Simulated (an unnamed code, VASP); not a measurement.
## SiC: VASP beside the unnamed code

The input INCAR:

```
SYSTEM = SiC
  ALGO = Normal
  EDIFF = 1E-6
  EDIFFG = -0.01
  ENCUT = 520
  IBRION = 2
  ISIF = 2
  ISMEAR = 0
  LASPH = .True.
  LCHARG = .False.
  LREAL = .False.
  LWAVE = .False.
  NELM = 80
  NSW = 50
  PREC = Accurate
  SIGMA = 0.05
```

KPOINTS

```
k-points
0
Gamma
  12 12 6
  0 0 0
```

The input POSCAR:

```
SiC
1.0
    3.2204700057      0.0000000000      0.0000000000
   -1.6102350029      2.7890088370      0.0000000000
    0.0000000000      0.0000000000      4.8786900116
Si C
2 2
Direct
    0.3333333333      0.6666666667      0.0046041256
    0.6666666667      0.3333333333      0.5046041256
    0.3333333333      0.6666666667      0.3803958744
    0.6666666667      0.3333333333      0.8803958744
```

Input for the unnamed code:

```yaml
crystal:
  lattice:
    - [3.2204700057, 0.0, 0.0]
    - [-1.6102350029, 2.789008837, 0.0]
    - [0.0, 0.0, 4.8786900116]
  atoms:
    - { symbol: Si, position: [0.3333333333, 0.6666666667, 0.0046041256] }
    - { symbol: Si, position: [0.6666666667, 0.3333333333, 0.5046041256] }
    - { symbol: C, position: [0.3333333333, 0.6666666667, 0.3803958744] }
    - { symbol: C, position: [0.6666666667, 0.3333333333, 0.8803958744] }
basis:
  ecutwfc: 520.0
kpoints:
  mp_grid: { grid: [12, 12, 6] }
hamiltonian:
  xc: lda
  pseudopotentials: { kind: paw, paw: { folder: soft_1 } }
scf:
  occupations: { method: gaussian, width: 0.05 }
output:
  forces: true
  stress: true
  eigenvalues: true
relax:
  adjacent_minimum: "off"
  f_tol: 0.01
  max_steps: 30
```

Alike in both runs: task relaxation of the atoms; functional LDA; k mesh 12 × 12 × 6; occupations gaussian, width 0.05 eV; no spin polarisation.

```csv
,VASP,unnamed code
version,VASP 6.6.1,unnamed code
potentials or method,"VASP PAW LDA potentials, release 64 (Si, C)","scalar-relativistic, plane waves, PAW"
plane-wave cutoff (eV),520,520
valence electrons in the cell,16,16
```

|  | VASP | unnamed code | unnamed code less VASP |
| --- | --- | --- | --- |
| gap on the k mesh at the Fermi level, each at its own relaxed structure (eV) | 1.64 | 1.66 | +0.017 |

The unnamed code warns that its potentials were made for another functional, while VASP's fit it. LDA's correlation is that of Perdew and Zunger in VASP and of Perdew and Wang (1992) in the unnamed code. The unnamed code's warnings: stress scf threshold loose.

Run times:

|  | VASP | unnamed code |
| --- | --- | --- |
| wall time | not given | 42 s |
| run on | 1 core | 1 thread |
| processor | Intel Xeon Platinum 8259CL (Skylake/Cascade Lake) | Arm Neoverse N1 |
| launch command | `mpirun -np 1 vasp_std > vasp.out` | `dft run input.yaml --threads 1 --pin off --max-ram 2048MiB --backend cpu --events-out ev --progress --plain --runs-dir out` |

Each time is that of a single run on a host shared with other jobs, which can slow it. The unnamed code's time covers its whole relaxation, of 4 steps. The unnamed code was a development build.
